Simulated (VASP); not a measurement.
A run of VASP 6.6.1 is set up as follows.

Contents of INCAR:

```
PREC     = Accurate       # precision mode
ENCUT    = 600            # plane-wave cutoff, eV
EDIFF    = 1E-6           # SCF threshold, eV
ISMEAR   = 0              # smearing method
SIGMA    = 0.1            # smearing width, eV
LREAL    = F              # projectors in reciprocal space
LASPH    = T              # aspherical terms in the spheres
NELM     = 100            # most SCF steps
ALGO     = Normal         # electronic algorithm
ISIF     = 3              # what is computed and relaxed
LWAVE    = F              # write WAVECAR
LCHARG   = F              # write CHGCAR
GGA      = PE             # functional
IBRION   = 2              # ionic algorithm
NSW      = 90             # ionic steps
EDIFFG   = -0.04          # ionic threshold
```

The input KPOINTS:

```
regular mesh
0
Gamma
  6 6 6
```

Contents of POSCAR:

```
Li3Ti
1.0
    3.6774406341      0.0000000000      0.0000000000
    0.0000000000      3.6774406341      0.0000000000
    0.0000000000      0.0000000000      3.6774406341
Li Ti
3 1
Direct
    0.0000000000      0.5000000000      0.5000000000
    0.5000000000      0.0000000000      0.5000000000
    0.5000000000      0.5000000000      0.0000000000
    0.0000000000      0.0000000000      0.0000000000
```

Potentials or basis: VASP PAW PBE potentials, release 64 (Li_sv, Ti_sv).

Command:

```sh
$ cat potpaw_PBE.64/Li_sv/POTCAR potpaw_PBE.64/Ti_sv/POTCAR > POTCAR
$ mpirun -np 1 vasp_std > vasp.out
```

**Question.** Estimate the band gap on the k mesh.

**Answer.** Zero (an odd number of electrons rules out a gap without spin polarisation).

**Question.** Estimate the relaxed volume.

**Answer.** 17.66 Å³/atom.

Final structure:
```yaml
crystal:
  lattice:
    - [4.13396, 0.00000, 0.00000]
    - [0.00000, 4.13396, 0.00000]
    - [0.00000, 0.00000, 4.13396]
  atoms:
    - { symbol: Li, position: [0.00000, 0.50000, 0.50000] }
    - { symbol: Li, position: [0.50000, 0.00000, 0.50000] }
    - { symbol: Li, position: [0.50000, 0.50000, 0.00000] }
    - { symbol: Ti, position: [0.00000, 0.00000, 0.00000] }
```

Caveat: the cutoff is under 1.25 times the usual one of these potentials, so pressure, stress and relaxed cells hold a basis-set (Pulay) error; the volume moved by over 15 % at a fixed basis, so the end points are rough.

Run time: the PBE cell relaxation behind this (4 atoms in its input) took 78 s on one MPI rank of Intel Xeon 8481C. The host was shared with other jobs, which can slow a run.
